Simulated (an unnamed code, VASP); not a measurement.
One calculation of Pt, two programs

The input INCAR:

```
PREC     = Accurate       # precision mode
ENCUT    = 500            # plane-wave cutoff, eV
EDIFF    = 1E-6           # SCF threshold, eV
ISMEAR   = 0              # smearing method
SIGMA    = 0.1            # smearing width, eV
LREAL    = False          # projectors in reciprocal space
LASPH    = True           # aspherical terms in the spheres
NELM     = 120            # most SCF steps
ALGO     = Normal         # electronic algorithm
ISIF     = 2              # what is computed and relaxed
LWAVE    = False          # write WAVECAR
LCHARG   = True           # write CHGCAR
LELF     = True           # ELF
LVHAR    = True         
NBANDS   = 11             # bands
GGA_COMPAT= False
```

Contents of KPOINTS:

```
Automatic mesh
0
Gamma
  18 18 18
```

POSCAR

```
Pt
1.0
    0.0000000000      1.9850569792      1.9850569792
    1.9850569792      0.0000000000      1.9850569792
    1.9850569792      1.9850569792      0.0000000000
Pt
1
Direct
    0.0000000000      0.0000000000      0.0000000000
```

Input for the unnamed code:

```yaml
crystal:
  lattice:
    - [0.0, 1.9850569792, 1.9850569792]
    - [1.9850569792, 0.0, 1.9850569792]
    - [1.9850569792, 1.9850569792, 0.0]
  atoms:
    - { symbol: Pt, position: [0.0, 0.0, 0.0] }
basis:
  ecutwfc: 420
kpoints:
  mp_grid: { grid: [18, 18, 18] }
  band_path:
    path:
      - [0.0, 0.0, 0.0]
      - [0.5, 0.0, 0.5]
      - [0.625, 0.25, 0.625]
      - [0.375, 0.375, 0.75]
      - [0.5, 0.5, 0.5]
      - [0.5, 0.25, 0.75]
      - [0.22222222, -0.5, -0.27777778]
      - [0.0, 0.0, 0.16666667]
    npoints: 1
hamiltonian:
  xc: lda
scf:
  occupations: { method: gaussian, width: 0.1 }
  n_extra_bands: 4
output:
  forces: true
  stress: true
  eigenvalues: true
```

Alike in both runs: task single point; functional LDA; k mesh 18 × 18 × 18; occupations gaussian, width 0.1 eV; no spin polarisation.

|  | VASP | unnamed code |
| --- | --- | --- |
| version | VASP 6.6.1 | unnamed code |
| potentials or method | VASP PAW LDA potentials, release 64 (Pt) | scalar-relativistic, plane waves, PAW |
| plane-wave cutoff (eV) | 500 | 420 |
| valence electrons in the cell | 10 | 18 |

VASP gave:

| Quantity | Value |
| --- | --- |
| gap on the k mesh at the Fermi level (eV) | none |
| pressure (GPa) | -14.7 |

Question: Which values does the unnamed code return?

Answer: gap on the k mesh at the Fermi level (eV): none; pressure (GPa): -15.3.

LDA's correlation is that of Perdew and Zunger in VASP and of Perdew and Wang (1992) in the unnamed code. A gap of «none» marks a metal or a gap that the smearing closes. VASP's potentials hold 10 valence electrons a cell and the unnamed code's 18, so a difference there can come from the potentials and not from the codes.

Neither program's run includes spin-orbit coupling.

Run times:

- unnamed code: 2.5 s of wall time on 1 thread of an AMD EPYC 7R43 (Zen 3), started by `dft run input.yaml --threads 1 --pin off --max-ram 2560MiB --backend cpu --events-out ev --progress --plain --runs-dir out`.

Each run was timed once on a host shared with other jobs, which can slow it. A run may also have computed things that aren't shown. The unnamed code was a development build. These times show the scale of the cost.
